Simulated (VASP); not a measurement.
A run of VASP 6.6.1 is set up as follows.

File INCAR:

```
SYSTEM = InAs
PREC = Accurate
ENCUT = 500
EDIFF = 1E-6
ISMEAR = 0
SIGMA = 0.1
LREAL = .FALSE.
LASPH = .TRUE.
NELM = 120
ALGO = Normal
ISIF = 2
LWAVE = .FALSE.
LCHARG = .FALSE.
NBANDS = 16
GGA_COMPAT = .FALSE.
```

KPOINTS

```
regular mesh
0
G
  12 12 12
  0 0 0
```

POSCAR

```
InAs
1.0
    0.0000000000      3.0129666189      3.0129666189
    3.0129666189      0.0000000000      3.0129666189
    3.0129666189      3.0129666189      0.0000000000
In As
1 1
Direct
    0.2500000000      0.2500000000      0.2500000000
    0.0000000000      0.0000000000      0.0000000000
```

Potentials or basis: VASP PAW LDA potentials, release 64 (In_d, As).

The run is started by

```bash
$ cat potpaw_LDA.64/In_d/POTCAR potpaw_LDA.64/As/POTCAR > POTCAR
$ mpirun -np 1 vasp_std > vasp.out
```

Estimate the band gap on the k mesh.

zero (filled and empty bands touch).

Estimate the pressure.

0.2 GPa.

Caveat: semilocal functionals underestimate gaps, and a narrow one can read as zero; spin-orbit coupling is left out, which moves the levels of the heavy elements.

Timing: the LDA single point behind this (2 atoms in its input) took 21 s on one MPI rank of Intel Xeon 8481C. The host was shared with other jobs.
